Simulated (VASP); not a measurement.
# Li3MoN2 (P6/mmm) in VASP: a series of runs, part 2 of 2

VASP 6.6.1. The steps go on from the part before.

## Step 3: Single point, PBE, collinear spin

This run uses another cell than the first one, of 8.22 Å³/atom.

INCAR

```
SYSTEM = Li3MoN2
  ALGO = Normal
  EDIFF = 1E-6
  ENCUT = 750
  GGA = PE
  GGA_COMPAT = .FALSE.
  ISIF = 2
  ISMEAR = 0
  ISPIN = 2
  LASPH = .TRUE.
  LCHARG = .TRUE.
  LELF = .TRUE.
  LMAXMIX = 4
  LORBIT = 11
  LREAL = .FALSE.
  LVHAR = .TRUE.
  LWAVE = .FALSE.
  MAGMOM = 0 0 0 1 0 0
  NBANDS = 30
  NELM = 200
  PREC = Accurate
  SIGMA = 0.15
```

KPOINTS

```
k-points
0
G
  3 3 3
  0 0 0
```

POSCAR

```
Li3MoN2
1.0
    4.1564642861      0.0000000000      0.0000000000
   -2.0782321430      3.5996036617      0.0000000000
    0.0000000000      0.0000000000      3.2975650136
Li Mo N
3 1 2
Direct
    0.5000000000      0.5000000000      0.5000000000
    0.5000000000      0.0000000000      0.5000000000
    0.0000000000      0.5000000000      0.5000000000
    0.0000000000      0.0000000000      0.0000000000
    0.6666666667      0.3333333333      0.0000000000
    0.3333333333      0.6666666667      0.0000000000
```

Potentials or basis: VASP PAW PBE potentials, release 64 (Li_sv, Mo_sv, N).

Run with:

```console
cat potpaw_PBE.64/Li_sv/POTCAR potpaw_PBE.64/Mo_sv/POTCAR potpaw_PBE.64/N/POTCAR > POTCAR
mpirun -np 1 vasp_std > vasp.out
```

OUTCAR:

```text
SYSTEM = Li3MoN2
   EDIFF = 1E-6
   ENCUT = 750
   GGA = PE
   ISIF = 2
   ISMEAR = 0
   ISPIN = 2
   LASPH = .TRUE.
   LORBIT = 11
   LREAL = .FALSE.
   NELM = 200
   PREC = Accurate

 ion  position               nearest neighbor table
   1  0.500  0.500  0.500-   5 2.04   6 2.04   5 2.04   6 2.04   2 2.08   2 2.08   3 2.08   3 2.08
                             4 2.65   4 2.65   4 2.65   4 2.65
   2  0.500  0.000  0.500-   5 2.04   6 2.04   5 2.04   6 2.04   1 2.08   1 2.08   3 2.08   3 2.08
                             4 2.65   4 2.65   4 2.65   4 2.65
   3  0.000  0.500  0.500-   5 2.04   6 2.04   5 2.04   6 2.04   1 2.08   1 2.08   2 2.08   2 2.08
                             4 2.65   4 2.65   4 2.65   4 2.65
   4  0.000  0.000  0.000-   5 2.40   6 2.40   6 2.40   5 2.40   5 2.40   6 2.40   3 2.65   3 2.65
                             3 2.65   3 2.65   2 2.65   2 2.65   2 2.65   2 2.65   1 2.65   1 2.65
   5  0.667  0.333  0.000-   2 2.04   2 2.04   3 2.04   3 2.04   1 2.04   1 2.04   4 2.40   4 2.40
                             4 2.40
   6  0.333  0.667  0.000-   2 2.04   2 2.04   3 2.04   3 2.04   1 2.04   1 2.04   4 2.40   4 2.40
                             4 2.40

  LATTYP: Found a hexagonal cell.
 ALAT       =     4.1564642861
 C/A-ratio  =     0.7933581974

  Lattice vectors:

 A1 = (   4.1564642861,   0.0000000000,   0.0000000000)
 A2 = (  -2.0782321430,   3.5996036617,   0.0000000000)
 A3 = (   0.0000000000,   0.0000000000,   3.2975650136)

Analysis of symmetry for initial positions (statically):
=====================================================================
 Subroutine PRICEL returns:
 Original cell was already a primitive cell.

 Routine SETGRP: Setting up the symmetry group for a
 hexagonal supercell.

 Subroutine GETGRP returns: Found 24 space group operations
 (whereof 24 operations were pure point group operations)
 out of a pool of 24 trial point group operations.

The static configuration has the point symmetry D_6h.

Analysis of symmetry for dynamics (positions and initial velocities):
=====================================================================
 Subroutine PRICEL returns:
 Original cell was already a primitive cell.

 Routine SETGRP: Setting up the symmetry group for a
 hexagonal supercell.

 Subroutine GETGRP returns: Found 24 space group operations
 (whereof 24 operations were pure point group operations)
 out of a pool of 24 trial point group operations.

The dynamic configuration has the point symmetry D_6h.

Analysis of structural, dynamic, and magnetic symmetry:
=====================================================================
 Subroutine PRICEL returns:
 Original cell was already a primitive cell.

 Routine SETGRP: Setting up the symmetry group for a
 hexagonal supercell.

 Subroutine GETGRP returns: Found 24 space group operations
 (whereof 24 operations were pure point group operations)
 out of a pool of 24 trial point group operations.

The overall configuration has the point symmetry D_6h.

 Subroutine INISYM returns: Found 24 space group operations
 (whereof 24 operations are pure point group operations),
 and found     1 'primitive' translations

----------------------------------------------------------------------------------------

                                     Primitive cell

  volume of cell :      49.3369

  direct lattice vectors                    reciprocal lattice vectors
     4.156464286  0.000000000  0.000000000     0.240589100  0.138904181  0.000000000
    -2.078232143  3.599603662  0.000000000     0.000000000  0.277808363  0.000000000
     0.000000000  0.000000000  3.297565014     0.000000000  0.000000000  0.303254067

  length of vectors
[... 86 lines left out ...]
   ISMEAR =     0;   SIGMA  =   0.15  broadening in eV -4-tet -1-fermi 0-gaus
   EFERMI_NEDOS =   21; number of points for ismear=-14 and -15
   IALGO  =     38    algorithm
   IMIX   =      4    mixing-type and parameters
     AMIX     =   0.40;   BMIX     =  1.00
     AMIX_MAG =   1.60;   BMIX_MAG =  1.00
  volume/ion in A,a.u.               =       8.22        55.49
  Fermi-wavevector in a.u.,A,eV,Ry     =   1.431711  2.705542 27.889183  2.049797
  Thomas-Fermi vector in A             =   2.551418
   LORBIT       =     11    0 simple, 1 ext, 2 COOP (PROOUT), +10 PAW based schemes
   GGA     = PE    functional components
   LHFCALC =     F    Hartree Fock is set to
   AEXX    =    0.0000 exact exchange contribution
   IVDW    =     0    specifies the selected vdW correction
   LEPSILON=     F    determine dielectric tensor
   LRPA    =     F    only Hartree local field effects (RPA)
 spin polarized calculation
 Gauss-broadening in eV      SIGMA  =   0.15
  energy-cutoff  :      750.00
  volume of cell :       49.34
 maximum number of plane-waves:      2308
 NGX is ok and might be reduce to    40

 number of electron      32.9999993 magnetization       0.0125827

 number of electron      32.9999993 magnetization      -0.0008553

 Free energy of the ion-electron system (eV)
  ---------------------------------------------------
  ext. energy  EPLUGINS =         0.00000000
  ---------------------------------------------------
  free energy    TOTEN  =       -32.40818462 eV

  energy without entropy =      -32.36428997  energy(sigma->0) =      -32.38623729

 E-fermi :   7.6540     XC(G=0): -11.9681

 val. band max:        7.3167494424   @ k =   0.0000   0.0000   0.3333
 cond. band min:       7.6672116796   @ k =   0.3333   0.3333   0.3333
 fundamental gap:      0.3504622372
 Fermi energy:         7.6539968943

 spin component 1

 k-point     1 :       0.0000    0.0000    0.0000
  band No.  band energies     occupation
      1     -53.6969      1.00000
      2     -37.5286      1.00000
      3     -37.1295      1.00000
      4     -37.1295      1.00000
      5     -27.8112      1.00000
      6     -27.8112      1.00000
[... 175 lines left out ...]
     27      22.3977      0.00000
     28      22.3977      0.00000
 Fermi energy:         7.6539968943

 spin component 2

 k-point     1 :       0.0000    0.0000    0.0000
  band No.  band energies     occupation
      1     -53.6974      1.00000
      2     -37.5286      1.00000
      3     -37.1295      1.00000
      4     -37.1295      1.00000
      5     -27.8116      1.00000
      6     -27.8116      1.00000
[... 175 lines left out ...]
     27      22.3976      0.00000
     28      22.3976      0.00000
 [bands above 28 left out]

------------------------ aborting loop because EDIFF is reached ----------------------------------------

  FORCE on cell =-STRESS in cart. coord.  units (eV):
  Direction    XX          YY          ZZ          XY          YZ          ZX
  --------------------------------------------------------------------------------------
  -------------------------------------------------------------------------------------
  Total        0.0389461      0.0389461     -0.4444553      0.0000000      0.0000000     -0.0000000
  in kB        1.2647436      1.2647436    -14.4333316      0.0000000      0.0000000     -0.0000000
  external PRESSURE =      -3.9679481 kB  Pullay stress =       0.0000000 kB

 VOLUME and BASIS-vectors are now :
 -----------------------------------------------------------------------------
  energy-cutoff  :      750.00
  volume of cell :       49.34
      direct lattice vectors                 reciprocal lattice vectors
     4.156464286  0.000000000  0.000000000     0.240589100  0.138904181  0.000000000
    -2.078232143  3.599603662  0.000000000     0.000000000  0.277808363  0.000000000
     0.000000000  0.000000000  3.297565014     0.000000000  0.000000000  0.303254067

 POSITION                                       TOTAL-FORCE (eV/Angst)
 -----------------------------------------------------------------------------------
      1.03912      1.79980      1.64878         0.000000      0.000000      0.000000
      2.07823      0.00000      1.64878         0.000000      0.000000      0.000000
     -1.03912      1.79980      1.64878         0.000000      0.000000      0.000000
      0.00000      0.00000      0.00000         0.000000      0.000000      0.000000
      2.07823      1.19987      0.00000         0.000000     -0.000000      0.000000
     -0.00000      2.39974      0.00000        -0.000000      0.000000      0.000000
 -----------------------------------------------------------------------------------
    total drift:                                0.000000     -0.000000      0.000000

  FREE ENERGIE OF THE ION-ELECTRON SYSTEM (eV)
  ---------------------------------------------------
  free  energy   TOTEN  =       -32.4081846172 eV

  energy  without entropy=      -32.3642899721  energy(sigma->0) =      -32.38623729

 total charge

# of ion       s       p       d       tot
------------------------------------------
    1        2.055   0.139   0.000   2.194
    2        2.055   0.139   0.000   2.194
    3        2.055   0.139   0.000   2.194
    4        2.281   6.162   3.712  12.154
    5        1.266   2.290   0.000   3.556
    6        1.266   2.290   0.000   3.556
--------------------------------------------------
tot         10.976  11.159   3.712  25.847

 magnetization (x)

# of ion       s       p       d       tot
------------------------------------------
    1        0.000  -0.000   0.000  -0.000
    2        0.000  -0.000   0.000  -0.000
    3        0.000  -0.000   0.000  -0.000
    4       -0.000  -0.000  -0.001  -0.001
    5        0.000  -0.000   0.000  -0.000
    6        0.000  -0.000   0.000  -0.000
--------------------------------------------------
tot          0.000  -0.000  -0.001  -0.001
```

Wall time 40 s (1 thread of Intel Xeon 8481C, shared host); peak memory 0.25 GiB.

Results:

| Item | Value |
| --- | --- |
| Free energy | -32.4082 eV |
| Pressure | -0.4 GPa |
| Net moment | 0.00 μB per cell |
| Valence electrons inside the program's atomic spheres | Li 2.19; Mo 12.15; N 3.56 |

Caveat: the k points lie up to 0.64 Å⁻¹ apart.
